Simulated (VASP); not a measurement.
# As3Au (Fm-3m) in VASP: relaxation of cell and atoms with PBE

Aim: the relaxation of cell and atoms of As3Au with PBE.

Everything below comes from runs of VASP 6.6.1. Logs are shortened: lines on timing, memory, paths and dates and some standing lists are left out, and cuts for length are marked.

## Step 1: The cell of the first run

The structure is cubic, space group Fm-3m (No. 225). The conventional cell has a = 7.175 Å, b = 7.175 Å, c = 7.175 Å, α = 90.00°, β = 90.00°, γ = 90.00°. Within 4.1 Å of As (site symmetry m-3m) lie 8 As at 3.11 Å and 6 Au at 3.59 Å. Within 4.1 Å of As (site symmetry -43m) lie 10 As at 3.11 to 3.59 Å and 4 Au at 3.11 Å. Au (site symmetry m-3m) has 14 As at 3.11 to 3.59 Å within 4.1 Å.

## Step 2: Relaxation of cell and atoms, PBE

The input, INCAR:

```
ALGO     = Normal         # electronic algorithm
EDIFF    = 1E-7           # SCF threshold, eV
EDIFFG   = -0.04          # ionic threshold
ENCUT    = 500            # plane-wave cutoff, eV
GGA      = PE             # functional
GGA_COMPAT= F            
IBRION   = 2              # ionic algorithm
ISIF     = 3              # what is computed and relaxed
ISMEAR   = 0              # smearing method
LASPH    = T              # aspherical terms in the spheres
LCHARG   = F              # write CHGCAR
LREAL    = F              # projectors in reciprocal space
LWAVE    = F              # write WAVECAR
NELM     = 120            # most SCF steps
NELMIN   = 4            
NSW      = 90             # ionic steps
PREC     = Accurate       # precision mode
SIGMA    = 0.1            # smearing width, eV
```

The input, KPOINTS:

```
k-points
0
Gamma
  4 4 4
```

The input, POSCAR:

```
As3Au
1.0
    0.0000000000      3.5872595113      3.5872595113
    3.5872595113      0.0000000000      3.5872595113
    3.5872595113      3.5872595113      0.0000000000
As Au
3 1
Direct
    0.5000000000      0.5000000000      0.5000000000
    0.2500000000      0.2500000000      0.2500000000
    0.7500000000      0.7500000000      0.7500000000
    0.0000000000      0.0000000000      0.0000000000
```

Potentials or basis: VASP PAW PBE potentials, release 64 (As, Au).

Run with:

```
cat potpaw_PBE.64/As/POTCAR potpaw_PBE.64/Au/POTCAR > POTCAR
mpirun -np 1 vasp_std > vasp.out
```

OUTCAR:

```text
EDIFF = 1E-7
   EDIFFG = -0.04
   ENCUT = 500
   GGA = PE
   IBRION = 2
   ISIF = 3
   ISMEAR = 0
   LASPH = T
   LREAL = F
   NELM = 120
   NELMIN = 4
   NSW = 90
   PREC = Accurate

 ion  position               nearest neighbor table
   1  0.500  0.500  0.500-
   2  0.250  0.250  0.250-   4 3.11   4 3.11   4 3.11   4 3.11
   3  0.750  0.750  0.750-   4 3.11   4 3.11   4 3.11   4 3.11
   4  0.000  0.000  0.000-   3 3.11   3 3.11   3 3.11   2 3.11   2 3.11   2 3.11   3 3.11   2 3.11

  LATTYP: Found a face centered cubic cell.
 ALAT       =     7.1745190226

  Lattice vectors:

 A1 = (   0.0000000000,   3.5872595113,   3.5872595113)
 A2 = (   3.5872595113,   0.0000000000,   3.5872595113)
 A3 = (   3.5872595113,   3.5872595113,   0.0000000000)

Analysis of symmetry for initial positions (statically):
=====================================================================
 Subroutine PRICEL returns:
 Original cell was already a primitive cell.

 Routine SETGRP: Setting up the symmetry group for a
 face centered cubic supercell.

 Subroutine GETGRP returns: Found 48 space group operations
 (whereof 48 operations were pure point group operations)
 out of a pool of 48 trial point group operations.

The static configuration has the point symmetry O_h .

Analysis of symmetry for dynamics (positions and initial velocities):
=====================================================================
 Subroutine PRICEL returns:
 Original cell was already a primitive cell.

 Routine SETGRP: Setting up the symmetry group for a
 face centered cubic supercell.

 Subroutine GETGRP returns: Found 48 space group operations
 (whereof 48 operations were pure point group operations)
 out of a pool of 48 trial point group operations.

The dynamic configuration has the point symmetry O_h .

 Subroutine INISYM returns: Found 48 space group operations
 (whereof 48 operations are pure point group operations),
 and found     1 'primitive' translations

----------------------------------------------------------------------------------------

                                     Primitive cell

  volume of cell :      92.3248

  direct lattice vectors                    reciprocal lattice vectors
     0.000000000  3.587259511  3.587259511    -0.139382166  0.139382166  0.139382166
     3.587259511  0.000000000  3.587259511     0.139382166 -0.139382166  0.139382166
     3.587259511  3.587259511  0.000000000     0.139382166  0.139382166 -0.139382166

  length of vectors
     5.073151053  5.073151053  5.073151053     0.241416993  0.241416993  0.241416993

  position of ions in fractional coordinates (direct lattice)
     0.500000000  0.500000000  0.500000000
     0.250000000  0.250000000  0.250000000
     0.750000000  0.750000000  0.750000000
     0.000000000  0.000000000  0.000000000

[... 50 lines left out ...]
   NGXF,Y,Z  is equivalent  to a cutoff of  26.22, 26.22, 26.22 a.u.
 SYSTEM =  unknown system
   PREC   = accura    normal or accurate (medium, high low for compatibility)
   ISTART =      0    job   : 0-new  1-cont  2-samecut
   ICHARG =      2    charge: 1-file 2-atom 10-const
   ISPIN  =      1    spin polarized calculation?
   LNONCOLLINEAR =      F non collinear calculations
   LSORBIT =      F    spin-orbit coupling
   LASPH  =      T    aspherical Exc in radial PAW
   ENCUT  =  500.0 eV  36.75 Ry    6.06 a.u.   9.25  9.25  9.25*2*pi/ulx,y,z
   NELM   =    120;   NELMIN=  4; NELMDL= -5     # of ELM steps
   EDIFF  = 0.1E-06   stopping-criterion for ELM
   LREAL  =      F    real-space projection
   EDIFFG = -.4E-01   stopping-criterion for IOM
   NSW    =     90    number of steps for IOM
   IBRION =      2    ionic relax: 0-MD 1-quasi-New 2-CG
   NFREE  =      1    steps in history (QN), initial steepest desc. (CG)
   ISIF   =      3    stress and relaxation
   ISYM   =      2    0-nonsym 1-usesym 2-fastsym
   POTIM  = 0.5000    time-step for ionic-motion
   TEBEG  =    0.0;   TEEND  =   0.0 temperature during run
   PSTRESS=    0.0 pullay stress
   NELECT =      26.0000    total number of electrons
   NUPDOWN=      -1.0000    fix difference up-down
   EMIN   =  10.00;   EMAX   =-10.00  energy-range for DOS
   EFERMI =   0.00;   METHOD = LEGACY
   ISMEAR =     0;   SIGMA  =   0.10  broadening in eV -4-tet -1-fermi 0-gaus
   EFERMI_NEDOS =   21; number of points for ismear=-14 and -15
   IALGO  =     38    algorithm
   IMIX   =      4    mixing-type and parameters
     AMIX     =   0.40;   BMIX     =  1.00
     AMIX_MAG =   1.60;   BMIX_MAG =  1.00
  volume/ion in A,a.u.               =      23.08       155.76
  Fermi-wavevector in a.u.,A,eV,Ry     =   1.073066  2.027801 15.666713  1.151471
  Thomas-Fermi vector in A             =   2.208855
   LORBIT       =      0    0 simple, 1 ext, 2 COOP (PROOUT), +10 PAW based schemes
   GGA     = PE    functional components
   LHFCALC =     F    Hartree Fock is set to
   AEXX    =    0.0000 exact exchange contribution
   IVDW    =     0    specifies the selected vdW correction
   LEPSILON=     F    determine dielectric tensor
   LRPA    =     F    only Hartree local field effects (RPA)
 conjugate gradient relaxation of ions
 non-spin polarized calculation
 Gauss-broadening in eV      SIGMA  =   0.10
  energy-cutoff  :      500.00
  volume of cell :       92.32
 maximum number of plane-waves:      2397
 NGX is ok and might be reduce to    40
   NGX = 19   NGY = 19   NGZ = 19

--------------------------------------- Ionic step        1  -------------------------------------------

 number of electron      26.0000002 magnetization

 Free energy of the ion-electron system (eV)
  ---------------------------------------------------
  ext. energy  EPLUGINS =         0.00000000
  ---------------------------------------------------
  free energy    TOTEN  =       -14.97283354 eV

  energy without entropy =      -14.93876234  energy(sigma->0) =      -14.95579794

 E-fermi :   4.7326     XC(G=0): -10.1986

 val. band max:        4.7279764964   @ k =   0.5000   0.2500   0.0000
 cond. band min:       4.7619604794   @ k =   0.5000   0.5000   0.0000
 fundamental gap:      0.0339839831
 Fermi energy:         4.7325640170

 k-point     1 :       0.0000    0.0000    0.0000
  band No.  band energies     occupation
      1      -8.1679      2.00000
      2      -4.5177      2.00000
      3      -3.4764      2.00000
      4       0.2501      2.00000
      5       0.2501      2.00000
      6       0.2501      2.00000
[... 224 lines left out ...]
--------------------------------------- Ionic step        3  -------------------------------------------

 number of electron      26.0000000 magnetization

 Free energy of the ion-electron system (eV)
  ---------------------------------------------------
  ext. energy  EPLUGINS =         0.00000000
  ---------------------------------------------------
  free energy    TOTEN  =       -15.63095832 eV

  energy without entropy =      -15.60391216  energy(sigma->0) =      -15.61743524

 E-fermi :   6.8758     XC(G=0): -11.0934

 val. band max:        6.8496091150   @ k =  -0.2500   0.2500   0.0000
 cond. band min:       6.9649238689   @ k =   0.5000   0.0000   0.0000
 fundamental gap:      0.1153147539
 Fermi energy:         6.8757634881

 k-point     1 :       0.0000    0.0000    0.0000
  band No.  band energies     occupation
      1      -7.4392      2.00000
      2      -2.2524      2.00000
      3      -0.7781      2.00000
      4       1.2884      2.00000
      5       1.2884      2.00000
      6       1.2884      2.00000
[... 180 lines left out ...]
  FREE ENERGIE OF THE ION-ELECTRON SYSTEM (eV)
  ---------------------------------------------------
  free  energy   TOTEN  =       -15.6309583189 eV

  energy  without entropy=      -15.6039121567  energy(sigma->0) =      -15.61743524

 reached required accuracy - stopping structural energy minimisation
```

OSZICAR:

```text
N       E                     dE             d eps       ncg     rms          rms(c)
DAV:   1     0.117018703488E+03    0.11702E+03   -0.10926E+04   272   0.126E+03
DAV:   2    -0.868080757840E+01   -0.12570E+03   -0.12405E+03   340   0.214E+02
DAV:   3    -0.152457716811E+02   -0.65650E+01   -0.63986E+01   330   0.476E+01
[... 33 lines left out ...]
DAV:   6    -0.156309579961E+02    0.35788E-04   -0.71763E-04   281   0.258E-01    0.224E-02
DAV:   7    -0.156309578080E+02    0.18805E-06   -0.40532E-05   273   0.678E-02    0.115E-02
DAV:   8    -0.156309581578E+02   -0.34973E-06   -0.23236E-06   299   0.116E-02    0.402E-03
DAV:   9    -0.156309583200E+02   -0.16225E-06   -0.13834E-06   304   0.104E-02    0.130E-03
DAV:  10    -0.156309583189E+02    0.10969E-08   -0.11655E-07   136   0.260E-03
   3 F= -.15630958E+02 E0= -.15617435E+02  d E =-.658125E+00
```

Wall time 61 s (1 thread of Intel Xeon (Emerald Rapids), shared host); peak memory 0.24 GiB.

Results:

- Free energy: -15.6310 eV
- Relaxed volume: 19.04 Å³/atom
- Relaxed cell: a = 4.758 Å, b = 4.758 Å, c = 4.758 Å, α = 60.00°, β = 60.00°, γ = 60.00°
- Space group after relaxing (to 0.1 Å): Fm-3m (No. 225)
- Energy gained by relaxing: 164.5 meV/atom
- Ionic steps: 3
- Pressure after relaxing: 0.0 GPa
- Band gap on the k mesh: zero (bands 13 and 14 overlap by 2.73 eV)

Step by step:
```
step  energy change (eV)  largest force (eV/Å)  pressure (GPa)  volume (Å³)
   1              0.0000                0.0000          -10.85        92.32
   2             -0.6179                0.0000            4.30        72.98
   3             -0.6581                0.0000           -0.05        76.17
```

Final structure:
```
CELL_PARAMETERS angstrom
0.00000 3.36452 3.36452
3.36452 0.00000 3.36452
3.36452 3.36452 0.00000
ATOMIC_POSITIONS crystal
As 0.50000 0.50000 0.50000
As 0.25000 0.25000 0.25000
As 0.75000 0.75000 0.75000
Au 0.00000 0.00000 0.00000
```

Caveat: the k points lie up to 0.40 Å⁻¹ apart in the final cell, too coarse for converged energies and pressures of a metal; the volume moved by over 15 % at a fixed basis, so the end points are rough; spin-orbit coupling is left out, which moves the levels of the heavy elements.

The gap in the log of VASP goes by the Fermi energy; the results here count the filled bands.